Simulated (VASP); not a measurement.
Runs of VASP 6.6.1 on MgPb2N2. The structure is that of space group P-3m1 (No. 164), or close to it. The cells are those of the table. 

| level | cell | k mesh | smearing | gap on the mesh (eV) | pressure (GPa) | largest force (eV/Å) |
| --- | --- | --- | --- | --- | --- | --- |
| PBE | a = 3.263, b = 3.263, c = 8.883 Å, angles 90.0, 90.0, 120.0°, 5 atoms | 6 × 6 × 2 | gaussian 0.1 eV | 0.86 | (a) | 1.33 |
| PBE | a = 3.392, b = 3.392, c = 9.235 Å, angles 90.0, 90.0, 120.0°, 5 atoms | 6 × 6 × 2 | gaussian 0.1 eV | 0.61 | -0.3 | 0.03 |
| PBE | a = 3.392, b = 3.392, c = 9.235 Å, angles 90.0, 90.0, 120.0°, 5 atoms | 6 × 6 × 2 | methfessel-paxton 0.22 eV | 0.61 | -0.3 | 0.03 |
| BLYP | a = 3.392, b = 3.392, c = 9.235 Å, angles 90.0, 90.0, 120.0°, 5 atoms | 6 × 6 × 2 | gaussian 0.1 eV | 0.76 | 3.6 | 0.22 |
| RPBE | a = 3.392, b = 3.392, c = 9.235 Å, angles 90.0, 90.0, 120.0°, 5 atoms | 1 × 7 × 1 | gaussian 0.01 eV | 0.36 | (b) | 1.37 |

Alike in all rows: task single point; potentials or basis VASP PAW PBE potentials, release 64 (Mg, Pb_d, N); no spin polarisation; cutoff (eV) 600.

Q: Estimate the missing entries.

A: (a) 12.1; (b) -0.4.

Caveats: some runs use coarse meshes; spin-orbit coupling is left out, which moves the levels of the heavy elements; the cell stands under pressure (at least some runs); the PAW data sets were made with another functional, which shifts forces and pressure a little (at least some runs); forces of over 1 eV/Å act on the atoms, so gaps and moduli don't describe the material at rest (at least some runs).

A k mesh can miss the band edges, and the runs leave out spin-orbit coupling on Pb.

Wall time of the runs with 5 atoms in the input: RPBE single point, 24 s; PBE single point (3 runs), 45 s to 1.8 min each; BLYP single point, 2.2 min. They ran on one MPI rank of various AMD EPYC and Intel Xeon processors. Launch command: `mpirun -np 1 vasp_std > vasp.out`. This isn't a like-for-like benchmark. The hosts were shared, so the times are rough.
